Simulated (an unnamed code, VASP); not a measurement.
# Sr in VASP and in the unnamed code

File INCAR:

```
SYSTEM = Sr
ALGO = Normal
EDIFF = 1E-6
ENCUT = 520
ISIF = 2
ISMEAR = -1
LASPH = .TRUE.
LCHARG = .FALSE.
LREAL = .FALSE.
LWAVE = .FALSE.
NBANDS = 28
NELM = 100
PREC = Accurate
SIGMA = 0.1
```

The input KPOINTS:

```
k-points
0
G
  10 10 3
  0 0 0
```

The input POSCAR:

```
Sr
1.0
    4.1568689169      0.0000000000      0.0000000000
   -2.0784344584      3.5999540822      0.0000000000
    0.0000000000      0.0000000000     13.5973494547
Sr
4
Direct
    0.0000000000      0.0000000000      1.0000000000
    0.0000000000      0.0000000000      0.5000000000
    0.3333333333      0.6666666667      0.2500000000
    0.6666666667      0.3333333333      0.7500000000
```

Input for the unnamed code:

```yaml
crystal:
  lattice:
    - [4.1568689169, 0.0, 0.0]
    - [-2.0784344584, 3.5999540822, 0.0]
    - [0.0, 0.0, 13.5973494547]
  atoms:
    - { symbol: Sr, position: [0.0, 0.0, 1.0] }
    - { symbol: Sr, position: [0.0, 0.0, 0.5] }
    - { symbol: Sr, position: [0.3333333333, 0.6666666667, 0.25] }
    - { symbol: Sr, position: [0.6666666667, 0.3333333333, 0.75] }
hamiltonian:
  xc: lda
  pseudopotentials:
    kind: paw
    paw:
      Sr: "pseudopotentials/Sr.paw"
basis:
  ecutwfc: 420
  fft_grid_basis: typed
kpoints:
  mp_grid: { grid: [10, 10, 3], shift: [0, 0, 0] }
magnetization:
  spin_polarized: false
scf:
  occupations: { method: fermi_dirac, width: 0.1 }
  lower_state_search: "off"
output:
  stress: true
```

Alike in both runs: task single point; functional LDA; k mesh 10 × 10 × 3; occupations fermi-dirac, width 0.1 eV; no spin polarisation.

|  | VASP | unnamed code |
| --- | --- | --- |
| version | VASP 6.6.1 | unnamed code |
| potentials or method | VASP PAW LDA potentials, release 64 (Sr_sv), cutoff 520 eV | plane waves (420 eV) with PAW, scalar-relativistic |
| valence electrons in the cell | 40 | 40 |

|  | VASP | unnamed code | unnamed code less VASP |
| --- | --- | --- | --- |
| pressure (GPa) | -0.5 | -0.5 | 0.00 |

LDA's correlation is that of Perdew and Zunger in VASP and of Perdew and Wang (1992) in the unnamed code.
